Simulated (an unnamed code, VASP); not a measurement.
## One calculation of W2N, two programs

```
W N
1.0
     2.73240    0.00000    0.00000
    -1.36620    2.36633    0.00000
     0.00000    0.00000   17.45168
W N
6 3
Direct
  0.00000 0.00000 0.07593
  0.00000 0.00000 0.92407
  0.33333 0.66667 0.26252
  0.66667 0.33333 0.73748
  0.33333 0.66667 0.41761
  0.66667 0.33333 0.58239
  0.00000 0.00000 0.50000
  0.33333 0.66667 0.15068
  0.66667 0.33333 0.84932
```

Change from the starting cell: strain -0.025 along x and y, +0.000 along z, atoms carried along.

Alike in both runs: task single point; functional PBEsol; k mesh 18 × 18 × 4; occupations gaussian, width 0.15 eV; no spin polarisation.

|  | VASP | unnamed code |
| --- | --- | --- |
| version | VASP 6.6.1 | unnamed code |
| potentials or method | VASP PAW PBE potentials, release 64 (W_sv, N) | scalar-relativistic, plane waves, PAW |
| plane-wave cutoff (eV) | 520 | 420 |
| valence electrons in the cell | 99 | 99 |

The unnamed code gave:

- gap on the k mesh at the Fermi level (eV): none
- pressure (GPa): 16.7
- traceless stress, the component that is largest in VASP (GPa): -6.68
- rms of the force components (eV/Å): 0.239

Task: What did VASP give for the same quantities?

Result: gap on the k mesh at the Fermi level (eV): none; pressure (GPa): 18.2; traceless stress, the component that is largest in VASP (GPa): -6.46; rms of the force components (eV/Å): 0.282.

VASP's potentials were made for PBE, not for PBEsol. Atom by atom the forces differ by 0.050 eV/Å (rms over components). A gap of «none» marks a metal or a gap that the smearing closes. With one functional, cell and mesh, what is left measures potentials, basis and numerics.

Spin-orbit coupling is off throughout.

Run times:

- unnamed code: 7.7 s of wall time on 2 threads of an AMD EPYC 9R45 (Zen 5), started by `dft run input.yaml --threads 2 --pin off --max-ram 5120MiB --backend cpu --events-out ev --progress --plain --runs-dir out`.

Each run was timed once on a host shared with other jobs, which can slow it. A time includes anything else that the run computed. The unnamed code was a development build.
